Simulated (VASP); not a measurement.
# TiCo (P4/mmm) in VASP: notebook

The runs below take TiCo through single point, with PBEsol.

All numbers are computed with VASP 6.6.1; they aren't measurements. Logs are shortened: lines on timing, memory, paths and dates and some standing lists are left out, and cuts for length are marked.

## Step 1: The cell of the first run

It takes space group P4/mmm (No. 123, tetragonal). The conventional cell has a = 2.986 Å, b = 2.986 Å, c = 2.807 Å, α = 90.00°, β = 90.00°, γ = 90.00°. Within 3.3 Å of Ti (site symmetry 4/mmm) lie 8 Co at 2.54 Å and 6 Ti at 2.81 to 2.99 Å. Co (site symmetry 4/mmm) has 8 Ti at 2.54 Å and 6 Co at 2.81 to 2.99 Å within 3.3 Å.

## Step 2: Single point, PBEsol, collinear spin, ferromagnetic start (strain -0.0600 x Voigt [0, 1, 0, 0, 0, 0])

Contents of INCAR:

```
  PREC = Accurate
  ENCUT = 520
  EDIFF = 1E-7
  ISMEAR = 0
  SIGMA = 0.15
  LREAL = F
  LASPH = T
  NELM = 150
  ALGO = Normal
  ISIF = 2
  LWAVE = F
  LCHARG = F
  ISPIN = 2
  MAGMOM = 0 0.4
  LORBIT = 11
  LMAXMIX = 4
  GGA = PS
  NBANDS = 22
```

Contents of KPOINTS:

```
Automatic mesh
0
Gamma
  16 16 16
```

Contents of POSCAR:

```
TiCo
1.0
    2.9861109900      0.0000000000      0.0000000000
    0.0000000000      2.8069443306      0.0000000000
    0.0000000000      0.0000000000      2.9861109900
Ti Co
1 1
Direct
    0.0000000000      0.0000000000      0.0000000000
    0.5000000000      0.5000000000      0.5000000000
```

Potentials or basis: VASP PAW PBE potentials, release 64 (Ti_sv, Co).

Launch:

```
> cat potpaw_PBE.64/Ti_sv/POTCAR potpaw_PBE.64/Co/POTCAR > POTCAR
> mpirun -np 1 vasp_std > vasp.out
```

OUTCAR:

```text
PREC = Accurate
   ENCUT = 520
   EDIFF = 1E-7
   ISMEAR = 0
   LREAL = F
   LASPH = T
   NELM = 150
   ISIF = 2
   ISPIN = 2
   LORBIT = 11
   GGA = PS

 ion  position               nearest neighbor table
   1  0.000  0.000  0.000-   2 2.54   2 2.54   2 2.54   2 2.54   2 2.54   2 2.54   2 2.54   2 2.54

   2  0.500  0.500  0.500-   1 2.54   1 2.54   1 2.54   1 2.54   1 2.54   1 2.54   1 2.54   1 2.54

  LATTYP: Found a simple tetragonal cell.
 ALAT       =     2.9861109900
 C/A-ratio  =     0.9400000000

  Lattice vectors:

 A1 = (  -2.9861109900,   0.0000000000,   0.0000000000)
 A2 = (   0.0000000000,   0.0000000000,   2.9861109900)
 A3 = (   0.0000000000,   2.8069443306,   0.0000000000)

Analysis of symmetry for initial positions (statically):
=====================================================================
 Subroutine PRICEL returns:
 Original cell was already a primitive cell.

 Routine SETGRP: Setting up the symmetry group for a
 simple tetragonal supercell.

 Subroutine GETGRP returns: Found 16 space group operations
 (whereof 16 operations were pure point group operations)
 out of a pool of 16 trial point group operations.

The static configuration has the point symmetry D_4h.

Analysis of symmetry for dynamics (positions and initial velocities):
=====================================================================
 Subroutine PRICEL returns:
 Original cell was already a primitive cell.

 Routine SETGRP: Setting up the symmetry group for a
 simple tetragonal supercell.

 Subroutine GETGRP returns: Found 16 space group operations
 (whereof 16 operations were pure point group operations)
 out of a pool of 16 trial point group operations.

The dynamic configuration has the point symmetry D_4h.

Analysis of structural, dynamic, and magnetic symmetry:
=====================================================================
 Subroutine PRICEL returns:
 Original cell was already a primitive cell.

 Routine SETGRP: Setting up the symmetry group for a
 simple tetragonal supercell.

 Subroutine GETGRP returns: Found 16 space group operations
 (whereof 16 operations were pure point group operations)
 out of a pool of 16 trial point group operations.

The overall configuration has the point symmetry D_4h.

 Subroutine INISYM returns: Found 16 space group operations
 (whereof 16 operations are pure point group operations),
 and found     1 'primitive' translations

----------------------------------------------------------------------------------------

                                     Primitive cell

  volume of cell :      25.0291

  direct lattice vectors                    reciprocal lattice vectors
     2.986110990  0.000000000  0.000000000     0.334883735  0.000000000  0.000000000
     0.000000000  2.806944331  0.000000000     0.000000000  0.356259292  0.000000000
     0.000000000  0.000000000  2.986110990     0.000000000  0.000000000  0.334883735

  length of vectors
     2.986110990  2.806944331  2.986110990     0.334883735  0.356259292  0.334883735

  position of ions in fractional coordinates (direct lattice)
     0.000000000  0.000000000  0.000000000
     0.500000000  0.500000000  0.500000000

  ion indices of the primitive-cell ions
   primitive index   ion index
                 1           1
                 2           2

----------------------------------------------------------------------------------------

 KPOINTS: Automatic mesh

Automatic generation of k-mesh.
 Grid dimensions read from file:
 generate k-points for:   16   16   16

 Generating k-lattice:

  Cartesian coordinates                     Fractional coordinates (reciprocal lattice)
     0.020930233  0.000000000  0.000000000     0.062500000  0.000000000  0.000000000
     0.000000000  0.022266206  0.000000000     0.000000000  0.062500000  0.000000000
     0.000000000  0.000000000  0.020930233     0.000000000  0.000000000  0.062500000

  Length of vectors
     0.020930233  0.022266206  0.020930233

  Shift w.r.t. Gamma in fractional coordinates (k-lattice)
     0.000000000  0.000000000  0.000000000

 Subroutine IBZKPT returns following result:
 ===========================================

 Found    405 irreducible k-points:

 Following reciprocal coordinates:
            Coordinates               Weight
  0.000000  0.000000  0.000000      1.000000
  0.062500  0.000000  0.000000      4.000000
  0.125000  0.000000  0.000000      4.000000
  0.187500  0.000000  0.000000      4.000000
  0.250000  0.000000  0.000000      4.000000
  0.312500  0.000000  0.000000      4.000000
[... 16 lines left out ...]
  0.250000  0.125000  0.000000      8.000000
  0.312500  0.125000  0.000000      8.000000
 [... further k-points ...]
   k-points           NKPTS =    405   k-points in BZ     NKDIM =    405   number of bands    NBANDS=     22
   number of dos      NEDOS =    301   number of ions     NIONS =      2
   total plane-waves  NPLWV =  13824
   dimension x,y,z NGX =    24 NGY =   24 NGZ =   24
   dimension x,y,z NGXF=    48 NGYF=   48 NGZF=   48
   ions per type =               1   1
   NGX,Y,Z   is equivalent  to a cutoff of  13.36, 14.21, 13.36 a.u.
   NGXF,Y,Z  is equivalent  to a cutoff of  26.72, 28.43, 26.72 a.u.
 SYSTEM =  unknown system
   PREC   = accura    normal or accurate (medium, high low for compatibility)
   ISTART =      0    job   : 0-new  1-cont  2-samecut
   ICHARG =      2    charge: 1-file 2-atom 10-const
   ISPIN  =      2    spin polarized calculation?
   LNONCOLLINEAR =      F non collinear calculations
   LSORBIT =      F    spin-orbit coupling
   LASPH  =      T    aspherical Exc in radial PAW
   ENCUT  =  520.0 eV  38.22 Ry    6.18 a.u.   5.55  5.22  5.55*2*pi/ulx,y,z
   NELM   =    150;   NELMIN=  2; NELMDL= -5     # of ELM steps
   EDIFF  = 0.1E-06   stopping-criterion for ELM
   LREAL  =      F    real-space projection
   EDIFFG = 0.1E-05   stopping-criterion for IOM
   NSW    =      0    number of steps for IOM
   IBRION =     -1    ionic relax: 0-MD 1-quasi-New 2-CG
   NFREE  =      0    steps in history (QN), initial steepest desc. (CG)
   ISIF   =      2    stress and relaxation
   ISYM   =      2    0-nonsym 1-usesym 2-fastsym
   POTIM  = 0.5000    time-step for ionic-motion
   TEBEG  =    0.0;   TEEND  =   0.0 temperature during run
   PSTRESS=    0.0 pullay stress
   NELECT =      21.0000    total number of electrons
   NUPDOWN=      -1.0000    fix difference up-down
   EMIN   =  10.00;   EMAX   =-10.00  energy-range for DOS
   EFERMI =   0.00;   METHOD = LEGACY
   ISMEAR =     0;   SIGMA  =   0.15  broadening in eV -4-tet -1-fermi 0-gaus
   EFERMI_NEDOS =   21; number of points for ismear=-14 and -15
   IALGO  =     38    algorithm
   IMIX   =      4    mixing-type and parameters
     AMIX     =   0.40;   BMIX     =  1.00
     AMIX_MAG =   1.60;   BMIX_MAG =  1.00
  volume/ion in A,a.u.               =      12.51        84.45
  Fermi-wavevector in a.u.,A,eV,Ry     =   1.544067  2.917863 32.438217  2.384142
  Thomas-Fermi vector in A             =   2.649640
   LORBIT       =     11    0 simple, 1 ext, 2 COOP (PROOUT), +10 PAW based schemes
   GGA     = PS    functional components
   LHFCALC =     F    Hartree Fock is set to
   AEXX    =    0.0000 exact exchange contribution
   IVDW    =     0    specifies the selected vdW correction
   LEPSILON=     F    determine dielectric tensor
   LRPA    =     F    only Hartree local field effects (RPA)
 spin polarized calculation
 Gauss-broadening in eV      SIGMA  =   0.15
  energy-cutoff  :      520.00
  volume of cell :       25.03
 maximum number of plane-waves:       703
 NGX is ok and might be reduce to    24

 number of electron      20.9999986 magnetization       0.0004642

 Free energy of the ion-electron system (eV)
  ---------------------------------------------------
  ext. energy  EPLUGINS =         0.00000000
  ---------------------------------------------------
  free energy    TOTEN  =       -16.89756342 eV

  energy without entropy =      -16.86981236  energy(sigma->0) =      -16.88368789

 E-fermi :  10.5491     XC(G=0): -13.0683

 val. band max:       10.5487051677   @ k =   0.3125   0.4375   0.3125
 cond. band min:      10.5536518667   @ k =   0.2500   0.0000   0.0000
 fundamental gap:      0.0049466990
 Fermi energy:        10.5491105673

 spin component 1

 k-point     1 :       0.0000    0.0000    0.0000
  band No.  band energies     occupation
      1     -46.2892      1.00000
      2     -22.4859      1.00000
      3     -22.4859      1.00000
      4     -22.3864      1.00000
      5       2.6435      1.00000
      6       6.4128      1.00000
[... 14 lines left out ...]
     21      31.4704      0.00000
     22      31.5140      0.00000
[... 552 lines left out ...]
  band No.  band energies     occupation
      1     -46.2566      1.00000
      2     -22.6971      1.00000
      3     -22.4640      1.00000
      4     -22.4484      1.00000
      5       4.7112      1.00000
      6       7.1207      1.00000
[... 14 lines left out ...]
     21      30.0088      0.00000
     22      30.5054      0.00000

 [... further k-points ...]

 spin component 2

 k-point     1 :       0.0000    0.0000    0.0000
  band No.  band energies     occupation
      1     -46.2892      1.00000
      2     -22.4859      1.00000
      3     -22.4859      1.00000
      4     -22.3864      1.00000
      5       2.6435      1.00000
      6       6.4131      1.00000
[... 14 lines left out ...]
     21      31.5083      0.00000
     22      31.5139      0.00000
[... 552 lines left out ...]
  band No.  band energies     occupation
      1     -46.2566      1.00000
      2     -22.6971      1.00000
      3     -22.4640      1.00000
      4     -22.4484      1.00000
      5       4.7112      1.00000
      6       7.1209      1.00000
[... 14 lines left out ...]
     21      30.0088      0.00000
     22      30.5054      0.00000

 [... further k-points ...]

------------------------ aborting loop because EDIFF is reached ----------------------------------------

  FORCE on cell =-STRESS in cart. coord.  units (eV):
  Direction    XX          YY          ZZ          XY          YZ          ZX
  --------------------------------------------------------------------------------------
  -------------------------------------------------------------------------------------
  Total        0.0053971      0.5056544      0.0053971     -0.0000000      0.0000000      0.0000000
  in kB        0.3454831     32.3682113      0.3454831     -0.0000000      0.0000000      0.0000000
  external PRESSURE =      11.0197258 kB  Pullay stress =       0.0000000 kB

 VOLUME and BASIS-vectors are now :
 -----------------------------------------------------------------------------
  energy-cutoff  :      520.00
  volume of cell :       25.03
      direct lattice vectors                 reciprocal lattice vectors
     2.986110990  0.000000000  0.000000000     0.334883735  0.000000000  0.000000000
     0.000000000  2.806944331  0.000000000     0.000000000  0.356259292  0.000000000
     0.000000000  0.000000000  2.986110990     0.000000000  0.000000000  0.334883735

 POSITION                                       TOTAL-FORCE (eV/Angst)
 -----------------------------------------------------------------------------------
      0.00000      0.00000      0.00000         0.000000      0.000000      0.000000
      1.49306      1.40347      1.49306         0.000000      0.000000      0.000000
 -----------------------------------------------------------------------------------
    total drift:                                0.000000      0.000000     -0.000000

  FREE ENERGIE OF THE ION-ELECTRON SYSTEM (eV)
  ---------------------------------------------------
  free  energy   TOTEN  =       -16.8975634170 eV

  energy  without entropy=      -16.8698123571  energy(sigma->0) =      -16.88368789

 total charge

# of ion       s       p       d       tot
------------------------------------------
    1        2.264   6.200   1.914  10.379
    2        0.547   0.484   7.380   8.411
--------------------------------------------------
tot          2.810   6.684   9.295  18.789

 magnetization (x)

# of ion       s       p       d       tot
------------------------------------------
    1       -0.000  -0.000  -0.000  -0.000
    2        0.000  -0.000   0.000   0.000
--------------------------------------------------
tot          0.000  -0.000   0.000   0.000
```

Run time: 19 min. Hardware: 1 thread of Intel Xeon 8259CL, shared host; peak memory 0.41 GiB.

Results:

| Item | Value |
| --- | --- |
| Free energy | -16.8976 eV |
| Pressure | 1.1 GPa |
| Net moment | 0.00 μB per cell |
| Valence electrons inside the program's atomic spheres | Ti 10.38; Co 8.41 |

Stress tensor (GPa, compression positive):
```
0.03 0.00 0.00
0.00 3.24 0.00
0.00 0.00 0.03
```

Levels at points of the mesh, in eV from the Fermi level:
Spin up:
```
           k point  band 8  band 9  band 10  band 11  band 12  band 13
(0.00, 0.00, 0.00)   -1.74   -1.42    -1.42     0.57     1.06     2.95
(0.50, 0.00, 0.00)   -1.67   -1.45    -1.03    -0.99    -0.01     0.53
(0.00, 0.50, 0.00)   -1.74   -1.74    -1.16    -0.69     0.41     0.41
(0.50, 0.50, 0.00)   -2.71   -0.64     0.07     0.86     1.04     1.51
(0.50, 0.00, 0.50)   -2.26   -0.71    -0.43     0.44     0.44     0.92
(0.50, 0.50, 0.50)   -2.35   -2.35    -2.05    -0.66    -0.53     3.26
```
Spin down:
| k point | band 6 | band 7 | band 8 | band 9 | band 10 | band 11 | band 12 | band 13 | band 14 | band 15 |
| --- | --- | --- | --- | --- | --- | --- | --- | --- | --- | --- |
| (0.00, 0.00, 0.00) | -4.14 | -4.01 | -1.74 | -1.42 | -1.42 | 0.57 | 1.06 | 2.95 | 3.00 | 3.00 |
| (0.50, 0.00, 0.00) | -4.00 | -2.60 | -1.67 | -1.45 | -1.03 | -0.99 | -0.01 | 0.53 | 1.13 | 2.50 |
| (0.00, 0.50, 0.00) | -3.67 | -2.46 | -1.74 | -1.74 | -1.16 | -0.69 | 0.41 | 0.41 | 0.59 | 2.28 |
| (0.50, 0.50, 0.00) | -4.00 | -2.72 | -2.71 | -0.64 | 0.07 | 0.86 | 1.04 | 1.51 | 2.68 | 2.88 |
| (0.50, 0.00, 0.50) | -3.94 | -2.26 | -2.26 | -0.71 | -0.43 | 0.44 | 0.44 | 0.92 | 2.87 | 2.87 |
| (0.50, 0.50, 0.50) | -2.61 | -2.42 | -2.35 | -2.35 | -2.05 | -0.66 | -0.53 | 3.26 | 3.58 | 7.66 |

Caveat: the cell differs from its parent crystal (strain -0.0600 x Voigt [0, 1, 0, 0, 0, 0]); the PAW data sets were made with another functional, which shifts forces and pressure a little.

## Step 3: Single point, PBEsol, collinear spin, ferromagnetic start (strain -0.0150 x Voigt [0, 1, 0, 0, 0, 0])

Contents of INCAR:

```
SYSTEM = TiCo
PREC = Accurate
ENCUT = 520
EDIFF = 1E-6
ISMEAR = 0
SIGMA = 0.15
LREAL = .FALSE.
LASPH = .TRUE.
NELM = 150
ALGO = Normal
ISIF = 2
LWAVE = .FALSE.
LCHARG = .FALSE.
ISPIN = 2
MAGMOM = 0 0.4
LORBIT = 11
LMAXMIX = 4
GGA = PS
NBANDS = 22
```

Contents of KPOINTS:

```
Automatic mesh
0
G
  16 16 16
  0 0 0
```

Changes to POSCAR since step 2:

```diff
@@ -3,3 +3,3 @@
     2.9861109900      0.0000000000      0.0000000000
-    0.0000000000      2.8069443306      0.0000000000
+    0.0000000000      2.9413193252      0.0000000000
     0.0000000000      0.0000000000      2.9861109900
```

Potentials or basis: VASP PAW PBE potentials, release 64 (Ti_sv, Co).

Launch:

```
> cat potpaw_PBE.64/Ti_sv/POTCAR potpaw_PBE.64/Co/POTCAR > POTCAR
> mpirun -np 1 vasp_std > vasp.out
```

Wall time 14 min (1 thread of Intel Xeon 8259CL, shared host); peak memory 0.45 GiB.

The run converged. Its results:

```
Free energy                                           : -16.8946 eV
Pressure                                              : -5.8 GPa
Net moment                                            : 0.71 μB per cell
Site moments                                          : Ti -0.02; Co +0.76 μB
Valence electrons inside the program's atomic spheres : Ti 10.31; Co 8.32
```

Stress tensor (GPa, compression positive):
```
-6.26  0.00  0.00
 0.00 -4.85  0.00
 0.00  0.00 -6.26
```

Levels at points of the mesh, in eV from the Fermi level:
Spin up:
| k point | band 9 | band 10 | band 11 | band 12 | band 13 | band 14 |
| --- | --- | --- | --- | --- | --- | --- |
| (0.00, 0.00, 0.00) | -1.77 | -1.77 | 0.50 | 0.60 | 2.74 | 2.75 |
| (0.50, 0.00, 0.00) | -1.86 | -1.41 | -0.78 | -0.47 | 0.63 | 0.77 |
| (0.00, 0.50, 0.00) | -1.92 | -1.44 | -0.71 | -0.33 | 0.60 | 0.60 |
| (0.50, 0.50, 0.00) | -1.28 | -0.60 | 0.67 | 0.70 | 1.19 | 2.51 |
| (0.50, 0.00, 0.50) | -1.31 | -0.70 | 0.57 | 0.57 | 1.05 | 2.55 |
| (0.50, 0.50, 0.50) | -2.16 | -2.09 | -1.27 | -1.25 | 3.21 | 3.28 |
Spin down:
```csv
k point,band 8,band 9,band 10,band 11,band 12,band 13
"(0.00, 0.00, 0.00)",-1.37,-1.29,-1.29,0.93,1.03,2.83
"(0.50, 0.00, 0.00)",-1.40,-1.35,-0.86,-0.84,0.44,0.64
"(0.00, 0.50, 0.00)",-1.42,-1.42,-0.89,-0.79,0.58,0.61
"(0.50, 0.50, 0.00)",-2.35,-0.15,0.23,0.67,0.71,1.35
"(0.50, 0.00, 0.50)",-2.24,-0.18,0.12,0.57,0.57,1.22
"(0.50, 0.50, 0.50)",-2.15,-2.15,-2.08,-0.14,-0.10,3.17
```

Caveat: the cell differs from its parent crystal (strain -0.0150 x Voigt [0, 1, 0, 0, 0, 0]); the cell stands under tension; the PAW data sets were made with another functional, which shifts forces and pressure a little.
